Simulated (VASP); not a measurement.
Here is a VASP 6.6.1 calculation.

INCAR

```
ALGO = Normal ; EDIFF = 1E-7
ENCUT = 520 ; GGA = PE
ISIF = 2 ; ISMEAR = 0
LASPH = True ; LCHARG = False
LDAU = True ; LDAUJ = 0 0
LDAUL = 2 -1 ; LDAUPRINT = 1
LDAUTYPE = 2 ; LDAUU = 3 0
LMAXMIX = 4 ; LREAL = False
LWAVE = False ; NBANDS = 15
NELM = 150 ; PREC = Accurate
SIGMA = 0.01
```

KPOINTS

```
k-points
0
Gamma
  11 11 11
```

File POSCAR:

```
NiO
1.0
    0.0014330000      2.0631410000      2.0993320000
    2.0304400000     -0.0170380000      2.1178030000
    2.0513760000      2.1025490000     -0.0379740000
Ni O
1 1
Direct
    0.0000000000      0.0000000000      0.0000000000
    0.5000000000      0.5000000000      0.5000000000
```

Potentials or basis: VASP PAW PBE potentials, release 64 (Ni, O).

Run with:

```bash
$ cat potpaw_PBE.64/Ni/POTCAR potpaw_PBE.64/O/POTCAR > POTCAR
$ mpirun -np 1 vasp_std > vasp.out
```

Estimate the pressure.

-5.6 GPa.

Estimate the band gap on the k mesh.

zero (band 8 reaches 8.82 eV, above the bottom of band 9 at 6.12 eV).

Eigenvalues of the final occupation matrices:
```tsv
site	spin	trace	eigenvalues
site 1 d	1	4.23	0.63 0.70 0.96 0.97 0.97
site 1 d	2	4.23	0.63 0.70 0.96 0.97 0.97
```

Caveat: the cell differs from its parent crystal (the cell strained at random); the run has no spin polarisation; U without spin polarisation on a metal has little footing. Spin polarisation is off, so any magnetic state and its effect on volume and gap are missing.

Cost: the PBE+U single point behind this (2 atoms in its input) took 83 s on one MPI rank of Intel Xeon Platinum 8488C (Sapphire Rapids). The host was shared with other jobs.
